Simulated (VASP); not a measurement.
# HgTe (I-4m2) in VASP: further runs

The runs below take HgTe through single point, with PBEsol.

Everything below comes from runs of VASP 6.6.1. Logs are shortened: lines on timing, memory, paths and dates and some standing lists are left out, and cuts for length are marked.

## 1. The cell of the first run

The structure is tetragonal, space group I-4m2 (No. 119). The conventional cell has a = 6.091 Å, b = 6.091 Å, c = 3.119 Å, α = 90.00°, β = 90.00°, γ = 90.00°. Within 4.1 Å of Hg (site symmetry -4m2) lie 2 Hg at 3.12 Å and 8 Te at 3.14 to 3.84 Å. Within 4.1 Å of Te (site symmetry -4m2) lie 2 Te at 3.12 Å and 8 Hg at 3.14 to 3.84 Å.

## 2. Single point, PBEsol

Contents of INCAR:

```
SYSTEM = HgTe
PREC = Accurate
ENCUT = 500
EDIFF = 1E-6
ISMEAR = -1
SIGMA = 0.05
LREAL = .FALSE.
LASPH = .TRUE.
NELM = 120
ALGO = Normal
ISIF = 2
LWAVE = .FALSE.
LCHARG = .FALSE.
GGA = PS
NBANDS = 16
GGA_COMPAT = .FALSE.
```

Contents of KPOINTS:

```
regular mesh
0
G
  3 3 3
  0 0 0
```

Contents of POSCAR:

```
HgTe
1.0
   -3.0456030000      3.0456030000      1.5594100000
    3.0456030000     -3.0456030000      1.5594100000
    3.0456030000      3.0456030000     -1.5594100000
Hg Te
1 1
Direct
    0.7500000000      0.2500000000      0.5000000000
    0.0000000000      0.0000000000      0.0000000000
```

Potentials or basis: VASP PAW PBE potentials, release 64 (Hg, Te).

Run with:

```sh
$ cat potpaw_PBE.64/Hg/POTCAR potpaw_PBE.64/Te/POTCAR > POTCAR
$ mpirun -np 1 vasp_std > vasp.out
```

OUTCAR:

```text
SYSTEM = HgTe
   PREC = Accurate
   ENCUT = 500
   EDIFF = 1E-6
   ISMEAR = -1
   LREAL = .FALSE.
   LASPH = .TRUE.
   NELM = 120
   ISIF = 2
   GGA = PS

 ion  position               nearest neighbor table
   1  0.750  0.250  0.500-   2 3.14   2 3.14   2 3.14   2 3.14
   2  0.000  0.000  0.000-   1 3.14   1 3.14   1 3.14   1 3.14

  LATTYP: Found a body centered tetragonal cell.
 ALAT       =     6.0912060000
 C/A-ratio  =     0.5120201156

  Lattice vectors:

 A1 = (  -3.0456030000,   3.0456030000,   1.5594100000)
 A2 = (   3.0456030000,  -3.0456030000,   1.5594100000)
 A3 = (   3.0456030000,   3.0456030000,  -1.5594100000)

Analysis of symmetry for initial positions (statically):
=====================================================================
 Subroutine PRICEL returns:
 Original cell was already a primitive cell.

 Routine SETGRP: Setting up the symmetry group for a
 body centered tetragonal supercell.

 Subroutine GETGRP returns: Found  8 space group operations
 (whereof  8 operations were pure point group operations)
 out of a pool of 16 trial point group operations.

The static configuration has the point symmetry D_2d.

Analysis of symmetry for dynamics (positions and initial velocities):
=====================================================================
 Subroutine PRICEL returns:
 Original cell was already a primitive cell.

 Routine SETGRP: Setting up the symmetry group for a
 body centered tetragonal supercell.

 Subroutine GETGRP returns: Found  8 space group operations
 (whereof  8 operations were pure point group operations)
 out of a pool of 16 trial point group operations.

The dynamic configuration has the point symmetry D_2d.

 Subroutine INISYM returns: Found  8 space group operations
 (whereof  8 operations are pure point group operations),
 and found     1 'primitive' translations

----------------------------------------------------------------------------------------

                                     Primitive cell

  volume of cell :      57.8585

  direct lattice vectors                    reciprocal lattice vectors
    -3.045603000  3.045603000  1.559410000     0.000000000  0.164171102  0.320634086
     3.045603000 -3.045603000  1.559410000     0.164171102  0.000000000  0.320634086
     3.045603000  3.045603000 -1.559410000     0.164171102  0.164171102  0.000000000

  length of vectors
     4.580737366  4.580737366  4.580737366     0.360219888  0.360219888  0.232172999

  position of ions in fractional coordinates (direct lattice)
     0.750000000  0.250000000  0.500000000
     0.000000000  0.000000000  0.000000000

  ion indices of the primitive-cell ions
   primitive index   ion index
                 1           1
                 2           2

----------------------------------------------------------------------------------------

 KPOINTS: regular mesh

Automatic generation of k-mesh.
 Grid dimensions read from file:
 generate k-points for:    3    3    3

 Generating k-lattice:

  Cartesian coordinates                     Fractional coordinates (reciprocal lattice)
     0.000000000  0.054723701  0.106878029     0.333333333  0.000000000  0.000000000
     0.054723701  0.000000000  0.106878029     0.000000000  0.333333333  0.000000000
     0.054723701  0.054723701  0.000000000     0.000000000  0.000000000  0.333333333

  Length of vectors
     0.120073296  0.120073296  0.077391000

  Shift w.r.t. Gamma in fractional coordinates (k-lattice)
     0.000000000  0.000000000  0.000000000

 Subroutine IBZKPT returns following result:
 ===========================================

 Found      6 irreducible k-points:

 Following reciprocal coordinates:
            Coordinates               Weight
  0.000000  0.000000  0.000000      1.000000
  0.333333  0.000000  0.000000      8.000000
  0.333333  0.333333  0.000000      8.000000
 -0.333333  0.333333  0.000000      4.000000
 -0.333333  0.333333  0.333333      4.000000
 -0.333333 -0.333333  0.333333      2.000000
   k-points           NKPTS =      6   k-points in BZ     NKDIM =      6   number of bands    NBANDS=     16
   number of dos      NEDOS =    301   number of ions     NIONS =      2
   total plane-waves  NPLWV =  46656
   dimension x,y,z NGX =    36 NGY =   36 NGZ =   36
   dimension x,y,z NGXF=    72 NGYF=   72 NGZF=   72
   ions per type =               1   1
   NGX,Y,Z   is equivalent  to a cutoff of  13.07, 13.07, 13.07 a.u.
   NGXF,Y,Z  is equivalent  to a cutoff of  26.13, 26.13, 26.13 a.u.
 SYSTEM =  HgTe
   PREC   = accura    normal or accurate (medium, high low for compatibility)
   ISTART =      0    job   : 0-new  1-cont  2-samecut
   ICHARG =      2    charge: 1-file 2-atom 10-const
   ISPIN  =      1    spin polarized calculation?
   LNONCOLLINEAR =      F non collinear calculations
   LSORBIT =      F    spin-orbit coupling
   LASPH  =      T    aspherical Exc in radial PAW
   ENCUT  =  500.0 eV  36.75 Ry    6.06 a.u.   8.35  8.35  8.35*2*pi/ulx,y,z
   NELM   =    120;   NELMIN=  2; NELMDL= -5     # of ELM steps
   EDIFF  = 0.1E-05   stopping-criterion for ELM
   LREAL  =      F    real-space projection
   EDIFFG = 0.1E-04   stopping-criterion for IOM
   NSW    =      0    number of steps for IOM
   IBRION =     -1    ionic relax: 0-MD 1-quasi-New 2-CG
   NFREE  =      0    steps in history (QN), initial steepest desc. (CG)
   ISIF   =      2    stress and relaxation
   ISYM   =      2    0-nonsym 1-usesym 2-fastsym
   POTIM  = 0.5000    time-step for ionic-motion
   TEBEG  =    0.0;   TEEND  =   0.0 temperature during run
   PSTRESS=    0.0 pullay stress
   NELECT =      18.0000    total number of electrons
   NUPDOWN=      -1.0000    fix difference up-down
   EMIN   =  10.00;   EMAX   =-10.00  energy-range for DOS
   EFERMI =   0.00;   METHOD = LEGACY
   ISMEAR =    -1;   SIGMA  =   0.05  broadening in eV -4-tet -1-fermi 0-gaus
   EFERMI_NEDOS =   21; number of points for ismear=-14 and -15
   IALGO  =     38    algorithm
   IMIX   =      4    mixing-type and parameters
     AMIX     =   0.40;   BMIX     =  1.00
     AMIX_MAG =   1.60;   BMIX_MAG =  1.00
  volume/ion in A,a.u.               =      28.93       195.22
  Fermi-wavevector in a.u.,A,eV,Ry     =   1.109286  2.096246 16.742166  1.230515
  Thomas-Fermi vector in A             =   2.245823
   LORBIT       =      0    0 simple, 1 ext, 2 COOP (PROOUT), +10 PAW based schemes
   GGA     = PS    functional components
   LHFCALC =     F    Hartree Fock is set to
   AEXX    =    0.0000 exact exchange contribution
   IVDW    =     0    specifies the selected vdW correction
   LEPSILON=     F    determine dielectric tensor
   LRPA    =     F    only Hartree local field effects (RPA)
 non-spin polarized calculation
  energy-cutoff  :      500.00
  volume of cell :       57.86
 maximum number of plane-waves:      1501
 NGX is ok and might be reduce to    36

 number of electron      18.0000002 magnetization

 Free energy of the ion-electron system (eV)
  ---------------------------------------------------
  ext. energy  EPLUGINS =         0.00000000
  ---------------------------------------------------
  free energy    TOTEN  =        -4.61028223 eV

  energy without entropy =       -4.59992025  energy(sigma->0) =       -4.60510124

 E-fermi :   4.5622     XC(G=0):  -9.9972

 val. band max:        3.2787776753   @ k =   0.3333   0.3333   0.0000
 cond. band min:       4.5623150207   @ k =  -0.3333   0.3333   0.0000
 fundamental gap:      1.2835373454
 Fermi energy:         4.5621748888

 k-point     1 :       0.0000    0.0000    0.0000
  band No.  band energies     occupation
      1      -8.1612      2.00000
      2      -3.2122      2.00000
      3      -2.4765      2.00000
      4      -2.3956      2.00000
      5      -1.9829      2.00000
      6      -1.9829      2.00000
[... 8 lines left out ...]
     15      14.3350      0.00000
     16      15.2857      0.00000

 k-point     2 :       0.3333    0.0000    0.0000
  band No.  band energies     occupation
      1      -6.5887      2.00000
      2      -2.6066      2.00000
      3      -2.5421      2.00000
      4      -2.4083      2.00000
      5      -2.2583      2.00000
      6      -2.0585      2.00000
[... 8 lines left out ...]
     15      12.2264      0.00000
     16      14.7833      0.00000

 k-point     3 :       0.3333    0.3333    0.0000
  band No.  band energies     occupation
      1      -6.3355      2.00000
      2      -2.6457      2.00000
      3      -2.5499      2.00000
      4      -2.2742      2.00000
      5      -2.2362      2.00000
      6      -2.1747      2.00000
[... 8 lines left out ...]
     15      13.4398      0.00000
     16      15.3069      0.00000

 k-point     4 :      -0.3333    0.3333    0.0000
  band No.  band energies     occupation
      1      -7.7887      2.00000
      2      -3.2434      2.00000
      3      -2.6372      2.00000
      4      -2.5918      2.00000
      5      -1.9818      2.00000
      6      -1.9420      2.00000
[... 8 lines left out ...]
     15      14.9202      0.00000
     16      16.6866      0.00000

 k-point     5 :      -0.3333    0.3333    0.3333
  band No.  band energies     occupation
      1      -7.6219      2.00000
      2      -3.2495      2.00000
      3      -2.5042      2.00000
      4      -2.3098      2.00000
      5      -1.9568      2.00000
      6      -1.9364      2.00000
[... 8 lines left out ...]
     15      15.9436      0.00000
     16      16.8574      0.00000

 k-point     6 :      -0.3333   -0.3333    0.3333
  band No.  band energies     occupation
      1      -6.2910      2.00000
      2      -2.6166      2.00000
      3      -2.6166      2.00000
      4      -2.2952      2.00000
      5      -2.1639      2.00000
      6      -1.8435      2.00000
[... 8 lines left out ...]
     15      15.8145      0.00000
     16      15.8145      0.00000

------------------------ aborting loop because EDIFF is reached ----------------------------------------

  FORCE on cell =-STRESS in cart. coord.  units (eV):
  Direction    XX          YY          ZZ          XY          YZ          ZX
  --------------------------------------------------------------------------------------
  -------------------------------------------------------------------------------------
  Total       -1.0496016     -1.0496016     -3.4269702      0.0000000      0.0000000      0.0000000
  in kB      -29.0648566    -29.0648566    -94.8973351      0.0000000      0.0000000      0.0000000
  external PRESSURE =     -51.0090161 kB  Pullay stress =       0.0000000 kB

 VOLUME and BASIS-vectors are now :
 -----------------------------------------------------------------------------
  energy-cutoff  :      500.00
  volume of cell :       57.86
      direct lattice vectors                 reciprocal lattice vectors
    -3.045603000  3.045603000  1.559410000     0.000000000  0.164171102  0.320634086
     3.045603000 -3.045603000  1.559410000     0.164171102  0.000000000  0.320634086
     3.045603000  3.045603000 -1.559410000     0.164171102  0.164171102  0.000000000

 POSITION                                       TOTAL-FORCE (eV/Angst)
 -----------------------------------------------------------------------------------
      0.00000      3.04560      0.77970        -0.000000      0.000000     -0.000000
      0.00000      0.00000      0.00000         0.000000     -0.000000      0.000000
 -----------------------------------------------------------------------------------
    total drift:                               -0.000000      0.000000     -0.000000

  FREE ENERGIE OF THE ION-ELECTRON SYSTEM (eV)
  ---------------------------------------------------
  free  energy   TOTEN  =        -4.6102822346 eV

  energy  without entropy=       -4.5999202518  energy(sigma->0) =       -4.60510124
```

Run time: 23 s. Hardware: 1 thread of Intel Xeon 8259CL, shared host; peak memory 0.17 GiB.

What came out:

```yaml
Free_energy: -4.6103 eV
Pressure: -5.1 GPa
Band_gap_on_the_k_mesh: zero (bands 9 and 10 overlap by 2.68 eV)
```

Levels at points of the mesh, in eV from the Fermi level:
```tsv
k point	band 6	band 7	band 8	band 9	band 10	band 11	band 12	band 13
(0.00, 0.00, 0.00)	-6.55	-3.81	-2.72	-2.72	3.25	4.25	6.55	6.55
```

Caveat: the k points lie up to 0.75 Å⁻¹ apart, too coarse for converged energies and pressures of a metal; the PAW data sets were made with another functional, which shifts forces and pressure a little; spin-orbit coupling is left out, which moves the levels of the heavy elements.

(Continued in part 2 of 2.)

The gap in the log of VASP goes by the Fermi energy; the results here count the filled bands.